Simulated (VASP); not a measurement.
# HfS2 (P-3m1) in VASP: a series of runs

HfS2 is run at these levels: PBE+D3(BJ), PBE0; tasks: single point, relaxation of the atoms.

Program: VASP 6.6.1. These are calculated values, not measurements. Logs are shortened: lines on timing, memory, paths and dates and some standing lists are left out, and cuts for length are marked.

## (1) The cell of the first run

The structure is trigonal, space group P-3m1 (No. 164). The conventional cell has a = 3.606 Å, b = 3.606 Å, c = 5.770 Å, α = 90.00°, β = 90.00°, γ = 120.00°. Within 3.4 Å of Hf (site symmetry -3m) lie 6 S at 2.54 Å. Within 3.7 Å of S (site symmetry 3m) lie 3 Hf at 2.54 Å and 12 S at 3.54 to 3.61 Å.

## (2) Single point, PBE+D3(BJ)

INCAR reads:

```
SYSTEM = HfS2
PREC = Accurate
ENCUT = 500
EDIFF = 1E-6
ISMEAR = 0
SIGMA = 0.01
LREAL = Auto
LASPH = .TRUE.
NELM = 120
ALGO = Normal
ISIF = 2
LWAVE = .FALSE.
LCHARG = .FALSE.
GGA = PE
IVDW = 12
NBANDS = 206
GGA_COMPAT = .FALSE.
LUSENCCL = .FALSE.
```

KPOINTS reads:

```
Automatic mesh
0
Gamma
  2 2 2
  0.5 0.5 0.5
```

POSCAR reads:

```
HfS2
1.0
   -9.0146571002     -3.1227688221      5.7703877075
    9.0146571002      3.1227688221      5.7703877075
   -1.8029314200      9.3683064662     -5.7703877075
Hf S
16 32
Direct
    0.0000000000      0.5000000000      0.5000000000
    0.7500000000      0.1250000000      0.8750000000
    0.0000000000      0.2500000000      0.2500000000
    0.2500000000      0.1250000000      0.3750000000
    0.7500000000      0.6250000000      0.3750000000
    0.5000000000      0.2500000000      0.7500000000
    0.0000000000      0.7500000000      0.7500000000
    0.7500000000      0.3750000000      0.1250000000
    0.2500000000      0.3750000000      0.6250000000
    0.7500000000      0.8750000000      0.6250000000
    0.5000000000      0.5000000000      0.0000000000
    0.0000000000      0.0000000000      0.0000000000
    0.5000000000      0.0000000000      0.5000000000
    0.2500000000      0.6250000000      0.8750000000
    0.5000000000      0.7500000000      0.2500000000
    0.2500000000      0.8750000000      0.1250000000
    0.0404696590      0.8738029923      0.1666666667
    0.7904696590      0.4988029923      0.5416666667
    0.0404696590      0.6238029923      0.9166666667
    0.2904696590      0.4988029923      0.0416666667
    0.7904696590      0.9988029923      0.0416666667
    0.5404696590      0.6238029923      0.4166666667
    0.0404696590      0.1238029923      0.4166666667
    0.7904696590      0.7488029923      0.7916666667
    0.2904696590      0.7488029923      0.2916666667
    0.7904696590      0.2488029923      0.2916666667
    0.5404696590      0.8738029923      0.6666666667
    0.0404696590      0.3738029923      0.6666666667
    0.5404696590      0.3738029923      0.1666666667
    0.2904696590      0.9988029923      0.5416666667
    0.5404696590      0.1238029923      0.9166666667
    0.2904696590      0.2488029923      0.7916666667
    0.9595303410      0.6261970077      0.3333333333
    0.7095303410      0.2511970077      0.7083333333
    0.9595303410      0.3761970077      0.0833333333
    0.2095303410      0.2511970077      0.2083333333
    0.7095303410      0.7511970077      0.2083333333
    0.4595303410      0.3761970077      0.5833333333
    0.9595303410      0.8761970077      0.5833333333
    0.7095303410      0.5011970077      0.9583333333
    0.2095303410      0.5011970077      0.4583333333
    0.7095303410      0.0011970077      0.4583333333
    0.4595303410      0.6261970077      0.8333333333
    0.9595303410      0.1261970077      0.8333333333
    0.4595303410      0.1261970077      0.3333333333
    0.2095303410      0.7511970077      0.7083333333
    0.4595303410      0.8761970077      0.0833333333
    0.2095303410      0.0011970077      0.9583333333
```

Potentials or basis: VASP PAW PBE potentials, release 64 (Hf_pv, S).

Run with:

```
> cat potpaw_PBE.64/Hf_pv/POTCAR potpaw_PBE.64/S/POTCAR > POTCAR
> mpirun -np 1 vasp_std > vasp.out
```

OUTCAR:

```text
SYSTEM = HfS2
   PREC = Accurate
   ENCUT = 500
   EDIFF = 1E-6
   ISMEAR = 0
   LREAL = Auto
   LASPH = .TRUE.
   NELM = 120
   ISIF = 2
   GGA = PE
   IVDW = 12
 IVDW          = 12

 ion  position               nearest neighbor table
   1  0.000  0.500  0.500-  26 2.54  46 2.54  41 2.54  18 2.54  28 2.54  33 2.54   8 3.61  14 3.61
                             9 3.61   5 3.61   7 3.61   3 3.61
   2  0.750  0.125  0.875-  27 2.54  35 2.54  31 2.54  44 2.54  21 2.54  34 2.54   3 3.61  13 3.61
                            12 3.61   6 3.61   8 3.61  10 3.61
   3  0.000  0.250  0.250-  21 2.54  41 2.54  36 2.54  26 2.54  23 2.54  35 2.54   2 3.61   9 3.61
                             8 3.61   4 3.61   1 3.61  12 3.61
   4  0.250  0.125  0.375-  17 2.54  38 2.54  23 2.54  45 2.54  30 2.54  36 2.54   6 3.61  12 3.61
                             3 3.61  13 3.61   9 3.61  16 3.61
   5  0.750  0.625  0.375-  29 2.54  39 2.54  33 2.54  22 2.54  37 2.54  18 2.54   7 3.61  11 3.61
                             1 3.61  15 3.61   8 3.61  10 3.61
   6  0.500  0.250  0.750-  30 2.54  40 2.54  34 2.54  32 2.54  38 2.54  31 2.54   4 3.61   8 3.61
                             2 3.61   9 3.61  11 3.61  13 3.61
   7  0.000  0.750  0.750-  18 2.54  48 2.54  46 2.54  24 2.54  19 2.54  39 2.54   5 3.61  16 3.61
                            14 3.61  10 3.61   1 3.61  12 3.61
   8  0.750  0.375  0.125-  31 2.54  33 2.54  29 2.54  35 2.54  26 2.54  40 2.54   1 3.61   6 3.61
                             3 3.61  11 3.61   2 3.61   5 3.61
   9  0.250  0.375  0.625-  23 2.54  43 2.54  38 2.54  28 2.54  41 2.54  32 2.54   3 3.61  11 3.61
                             6 3.61   1 3.61   4 3.61  14 3.61
  10  0.750  0.875  0.625-  22 2.54  44 2.54  39 2.54  27 2.54  42 2.54  24 2.54  12 3.61  15 3.61
                            13 3.61   7 3.61   2 3.61   5 3.61
  11  0.500  0.500  0.000-  32 2.54  37 2.54  20 2.54  40 2.54  29 2.54  43 2.54   5 3.61   9 3.61
                             8 3.61  14 3.61   6 3.61  15 3.61
[... 40 lines left out ...]
  47  0.460  0.876  0.083-  14 2.54  16 2.54  15 2.54
  48  0.210  0.001  0.958-   7 2.54  12 2.54  16 2.54

  LATTYP: Found a body centered orthorhombic cell.
 ALAT       =    11.5407754150
 B/A-ratio  =     1.0823428097
 C/A-ratio  =     1.2497818250

  Lattice vectors:

 A1 = (  -9.0146571002,  -3.1227688221,  -5.7703877075)
 A2 = (   1.8029314200,  -9.3683064662,   5.7703877075)
 A3 = (  -1.8029314200,   9.3683064662,   5.7703877075)

Analysis of symmetry for initial positions (statically):
=====================================================================
 Subroutine PRICEL returns following result:

  LATTYP: Found a hexagonal cell.
 ALAT       =     3.6058628401
 C/A-ratio  =     1.6002793127

  Lattice vectors:

 A1 = (   3.6058628401,   0.0000000000,   0.0000000000)
 A2 = (  -1.8029314200,  -3.1227688221,   0.0000000000)
 A3 = (   0.0000000000,   0.0000000000,  -5.7703877075)

  16 primitive cells build up your supercell.

 Routine SETGRP: Setting up the symmetry group for a
 body centered orthorhombic supercell.

 Subroutine GETGRP returns: Found  4 space group operations
 (whereof  4 operations were pure point group operations)
 out of a pool of  8 trial point group operations.

The static configuration has the point symmetry C_2h.

Analysis of symmetry for dynamics (positions and initial velocities):
=====================================================================
 Subroutine PRICEL returns following result:

  LATTYP: Found a hexagonal cell.
 ALAT       =     3.6058628401
 C/A-ratio  =     1.6002793127

  Lattice vectors:

 A1 = (   3.6058628401,   0.0000000000,   0.0000000000)
 A2 = (  -1.8029314200,  -3.1227688221,   0.0000000000)
 A3 = (   0.0000000000,   0.0000000000,  -5.7703877075)

  16 primitive cells build up your supercell.

 Routine SETGRP: Setting up the symmetry group for a
 body centered orthorhombic supercell.

 Subroutine GETGRP returns: Found  4 space group operations
 (whereof  4 operations were pure point group operations)
 out of a pool of  8 trial point group operations.

The dynamic configuration has the point symmetry C_2h.

 Subroutine INISYM returns: Found  4 space group operations
 (whereof  4 operations are pure point group operations),
 and found    16 'primitive' translations

----------------------------------------------------------------------------------------

                                     Primitive cell

  volume of cell :      64.9762

  direct lattice vectors                    reciprocal lattice vectors
     3.605862840  0.000000000  0.000000000     0.277326134 -0.160114318 -0.000000000
    -1.802931420 -3.122768822  0.000000000     0.000000000 -0.320228636 -0.000000000
     0.000000000  0.000000000 -5.770387708     0.000000000 -0.000000000 -0.173298581

  length of vectors
     3.605862840  3.605862840  5.770387708     0.320228636  0.320228636  0.173298581

  position of ions in fractional coordinates (direct lattice)
     0.000000000  1.000000000  0.000000000
     0.333333333  0.666666667  0.252394015
     0.666666667  0.333333333  0.747605985

  ion indices of the primitive-cell ions
   primitive index   ion index
                 1           1
                 2          28
                 3          33

----------------------------------------------------------------------------------------

 KPOINTS: Automatic mesh

Automatic generation of k-mesh.
 Grid dimensions read from file:
 generate k-points for:    2    2    2

 Generating k-lattice:

  Cartesian coordinates                     Fractional coordinates (reciprocal lattice)
    -0.034665767  0.020014290  0.043324645     0.500000000 -0.000000000  0.000000000
     0.017332883  0.030021435  0.043324645     0.000000000  0.500000000  0.000000000
    -0.017332883  0.050035724  0.000000000     0.000000000 -0.000000000  0.500000000

  Length of vectors
     0.058985694  0.055486397  0.052952833

  Shift w.r.t. Gamma in fractional coordinates (k-lattice)
     0.500000000  0.500000000  0.500000000

 Subroutine IBZKPT returns following result:
 ===========================================

 Found      4 irreducible k-points:

 Following reciprocal coordinates:
            Coordinates               Weight
  0.250000  0.250000  0.250000      2.000000
 -0.250000  0.250000  0.250000      2.000000
  0.250000 -0.250000  0.250000      2.000000
 -0.250000 -0.250000  0.250000      2.000000
   k-points           NKPTS =      4   k-points in BZ     NKDIM =      4   number of bands    NBANDS=    206
   number of dos      NEDOS =    301   number of ions     NIONS =     48
   total plane-waves  NPLWV = 592704
   dimension x,y,z NGX =    84 NGY =   84 NGZ =   84
   dimension x,y,z NGXF=   168 NGYF=  168 NGZF=  168
   ions per type =              16  32
   NGX,Y,Z   is equivalent  to a cutoff of  12.52, 12.52, 12.52 a.u.
   NGXF,Y,Z  is equivalent  to a cutoff of  25.05, 25.05, 25.05 a.u.
 SYSTEM =  HfS2
   PREC   = accura    normal or accurate (medium, high low for compatibility)
   ISTART =      0    job   : 0-new  1-cont  2-samecut
   ICHARG =      2    charge: 1-file 2-atom 10-const
   ISPIN  =      1    spin polarized calculation?
   LNONCOLLINEAR =      F non collinear calculations
   LSORBIT =      F    spin-orbit coupling
   LASPH  =      T    aspherical Exc in radial PAW
   ENCUT  =  500.0 eV  36.75 Ry    6.06 a.u.  20.33 20.33 20.33*2*pi/ulx,y,z
   NELM   =    120;   NELMIN=  2; NELMDL= -5     # of ELM steps
   EDIFF  = 0.1E-05   stopping-criterion for ELM
   LREAL  =      T    real-space projection
   EDIFFG = 0.1E-04   stopping-criterion for IOM
   NSW    =      0    number of steps for IOM
   IBRION =     -1    ionic relax: 0-MD 1-quasi-New 2-CG
   NFREE  =      0    steps in history (QN), initial steepest desc. (CG)
   ISIF   =      2    stress and relaxation
   ISYM   =      2    0-nonsym 1-usesym 2-fastsym
   POTIM  = 0.5000    time-step for ionic-motion
   TEBEG  =    0.0;   TEEND  =   0.0 temperature during run
   PSTRESS=    0.0 pullay stress
   NELECT =     352.0000    total number of electrons
   NUPDOWN=      -1.0000    fix difference up-down
   EMIN   =  10.00;   EMAX   =-10.00  energy-range for DOS
   EFERMI =   0.00;   METHOD = LEGACY
   ISMEAR =     0;   SIGMA  =   0.01  broadening in eV -4-tet -1-fermi 0-gaus
   EFERMI_NEDOS =   21; number of points for ismear=-14 and -15
   IALGO  =     38    algorithm
   IMIX   =      4    mixing-type and parameters
     AMIX     =   0.40;   BMIX     =  1.00
     AMIX_MAG =   1.60;   BMIX_MAG =  1.00
  volume/ion in A,a.u.               =      21.66       146.16
  Fermi-wavevector in a.u.,A,eV,Ry     =   1.141032  2.156237 17.714151  1.301953
  Thomas-Fermi vector in A             =   2.277733
   LORBIT       =      0    0 simple, 1 ext, 2 COOP (PROOUT), +10 PAW based schemes
   GGA     = PE    functional components
   LHFCALC =     F    Hartree Fock is set to
   AEXX    =    0.0000 exact exchange contribution
   IVDW    =    12    specifies the selected vdW correction
   LEPSILON=     F    determine dielectric tensor
   LRPA    =     F    only Hartree local field effects (RPA)
 non-spin polarized calculation
 Gauss-broadening in eV      SIGMA  =   0.01
  energy-cutoff  :      500.00
  volume of cell :     1039.62
 maximum number of plane-waves:     26425
 NGX is ok and might be reduce to    84
   NGX = 41   NGY = 41   NGZ = 41

 number of electron     351.9999951 magnetization

 Free energy of the ion-electron system (eV)
  ---------------------------------------------------
  ext. energy  EPLUGINS =         0.00000000
  ---------------------------------------------------
  free energy    TOTEN  =      -365.84897677 eV

  energy without entropy =     -365.84897677  energy(sigma->0) =     -365.84897677

 E-fermi :   3.7224     XC(G=0):  -9.8310

 val. band max:        3.6761807661   @ k =  -0.2500   0.2500   0.2500
 cond. band min:       4.6915909433   @ k =  -0.2500  -0.2500   0.2500
 fundamental gap:      1.0154101772
 Fermi energy:         3.7223920241

 k-point     1 :       0.2500    0.2500    0.2500
  band No.  band energies     occupation
      1     -27.2032      2.00000
      2     -27.2032      2.00000
      3     -27.2032      2.00000
      4     -27.2032      2.00000
      5     -27.1924      2.00000
      6     -27.1924      2.00000
[... 753 lines left out ...]
    187       5.6180      0.00000
    188       5.8354      0.00000
 [bands above 188 left out]

------------------------ aborting loop because EDIFF is reached ----------------------------------------

 Edisp (eV)  -16.34993

 E8    (eV) :    -7.0541

  FORCE on cell =-STRESS in cart. coord.  units (eV):
  Direction    XX          YY          ZZ          XY          YZ          ZX
  --------------------------------------------------------------------------------------
  -------------------------------------------------------------------------------------
  Total      -4.16918    -4.05307    -3.50960     0.10055     0.00796    -0.01379
  in kB      -6.42521    -6.24627    -5.40872     0.15496     0.01227    -0.02125
  external pressure =       -6.03 kB  Pullay stress =        0.00 kB

 VOLUME and BASIS-vectors are now :
 -----------------------------------------------------------------------------
  energy-cutoff  :      500.00
  volume of cell :     1039.62
      direct lattice vectors                 reciprocal lattice vectors
    -9.014657100 -3.122768822  5.770387708    -0.069331533  0.040028579  0.086649290
     9.014657100  3.122768822  5.770387708     0.034665767  0.060042869  0.086649290
    -1.802931420  9.368306466 -5.770387708    -0.034665767  0.100071449  0.000000000

 POSITION                                       TOTAL-FORCE (eV/Angst)
 -----------------------------------------------------------------------------------
      3.60586      6.24554      0.00000        -0.000000      0.000000     -0.000000
     -7.21173      6.24554      0.00000        -0.000000      0.000000     -0.000000
      1.80293      3.12277      0.00000        -0.000000      0.000000     -0.000000
     -1.80293      3.12277      0.00000        -0.000000     -0.000000     -0.000000
     -1.80293      3.12277      5.77039        -0.000000      0.000000     -0.000000
     -3.60586      6.24554      0.00000        -0.000000      0.000000     -0.000000
[... 40 lines left out ...]
      3.60586      2.08185      7.22680         0.000850     -0.000491     -0.066308
     -3.60586      8.32738     -4.31398         0.000850     -0.000491     -0.066308
 -----------------------------------------------------------------------------------
    total drift:                                0.000000      0.000000      0.000000

  FREE ENERGIE OF THE ION-ELECTRON SYSTEM (eV)
  ---------------------------------------------------
  free  energy   TOTEN  =      -382.1989029281 eV

  energy  without entropy=     -382.1989029281  energy(sigma->0) =     -382.19890293
```

Wall time 95 s (1 × NVIDIA H100 80GB with 1 thread of Intel Xeon Platinum 8481C at 2.70GHz (Sapphire Rapids), shared host); peak memory 2 GiB.

What came out:

```
Free energy                : -382.1989 eV
Pressure                   : -0.6 GPa
Largest force              : 0.066 eV/Å
Band gap on the k mesh     : 1.02 eV
Dispersion energy per atom : -0.341 eV
```

Forces on the atoms (eV/Å):
```
Hf   0.000  0.000  0.000
Hf   0.000  0.000  0.000
Hf   0.000  0.000  0.000
Hf   0.000  0.000  0.000
Hf   0.000  0.000  0.000
Hf   0.000  0.000  0.000
Hf   0.000  0.000  0.000
Hf   0.000  0.000  0.000
Hf   0.000  0.000  0.000
Hf   0.000  0.000  0.000
Hf   0.000  0.000  0.000
Hf   0.000  0.000  0.000
Hf   0.000  0.000  0.000
Hf   0.000  0.000  0.000
Hf   0.000  0.000  0.000
Hf   0.000  0.000  0.000
S   -0.001  0.000  0.066
S   -0.001  0.000  0.066
S   -0.001  0.000  0.066
S   -0.001  0.000  0.066
S   -0.001  0.000  0.066
S   -0.001  0.000  0.066
S   -0.001  0.000  0.066
S   -0.001  0.000  0.066
S   -0.001  0.000  0.066
S   -0.001  0.000  0.066
S   -0.001  0.000  0.066
S   -0.001  0.000  0.066
S   -0.001  0.000  0.066
S   -0.001  0.000  0.066
S   -0.001  0.000  0.066
S   -0.001  0.000  0.066
S    0.001  0.000 -0.066
S    0.001  0.000 -0.066
S    0.001  0.000 -0.066
S    0.001  0.000 -0.066
S    0.001  0.000 -0.066
S    0.001  0.000 -0.066
S    0.001  0.000 -0.066
S    0.001  0.000 -0.066
S    0.001  0.000 -0.066
S    0.001  0.000 -0.066
S    0.001  0.000 -0.066
S    0.001  0.000 -0.066
S    0.001  0.000 -0.066
S    0.001  0.000 -0.066
S    0.001  0.000 -0.066
S    0.001  0.000 -0.066
```

Levels at points of the mesh, in eV from the valence-band top:
```csv
k point,band 173,band 174,band 175,band 176,band 177,band 178,band 179,band 180
"(0.25, 0.25, 0.25)",-0.64,-0.64,-0.53,-0.53,1.29,1.29,1.42,1.42
```

Caveat: spin-orbit coupling is left out, which moves the levels of the heavy elements; a shifted mesh leaves out Γ, where band edges can lie. A k mesh can miss the band edges.

## (3) Single point, PBE+D3(BJ), non-collinear spin, zero start, spin-orbit coupling

INCAR reads:

```
SYSTEM = HfS2
PREC = Accurate
ENCUT = 500
EDIFF = 1E-6
ISMEAR = 0
SIGMA = 0.02
LREAL = .False.
LASPH = .True.
NELM = 200
ALGO = Normal
ISIF = 2
LWAVE = .False.
LCHARG = .True.
LNONCOLLINEAR = .True.
MAGMOM = 0 0 0 0 0 0 0 0 0
LORBIT = 11
LSORBIT = .True.
GGA_COMPAT = .False.
LORBMOM = .True.
LMAXMIX = 4
GGA = PE
IVDW = 12
LVHAR = .True.
NBANDS = 35
```

KPOINTS reads:

```
regular mesh
0
Gamma
  12 12 6
  0 0 0
```

POSCAR reads:

```
HfS2
1.0
    3.6058628294      0.0000000000      0.0000000000
   -1.8029314147      3.1227688128      0.0000000000
    0.0000000000      0.0000000000      5.7703876524
Hf S
1 2
Direct
    0.0000000000      0.0000000000      0.0000000000
    0.6666666667      0.3333333333      0.7476059812
    0.3333333333      0.6666666667      0.2523940188
```

Potentials or basis: VASP PAW PBE potentials, release 64 (Hf_pv, S).

Run with:

```
> cat potpaw_PBE.64/Hf_pv/POTCAR potpaw_PBE.64/S/POTCAR > POTCAR
> mpirun -np 1 vasp_ncl > vasp.out
```

Wall time 11 min (1 thread of Intel Xeon Platinum 8488C (Sapphire Rapids), shared host); peak memory 0.5 GiB.

It converged, with:

```yaml
Free_energy: -24.5396 eV
Pressure: -0.6 GPa
Largest_force: 0.062 eV/Å
Net_moment: 0.00 μB per cell
Valence_electrons_inside_the_program's_atomic_spheres: Hf 8.35; S 3.77
Dispersion_energy_per_atom: -0.341 eV
```

Forces on the atoms (eV/Å):
```
Hf   0.000  0.000  0.000
S    0.000  0.000  0.062
S    0.000  0.000 -0.062
```

Stress tensor (GPa, compression positive):
```
-0.66  0.00  0.00
 0.00 -0.66  0.00
 0.00  0.00 -0.54
```

Moments on the atoms (μB; x, y, z):
```
Hf  0.00 0.00 0.00
S   0.00 0.00 0.00
S   0.00 0.00 0.00
```

(Continued in part 2 of 2.)
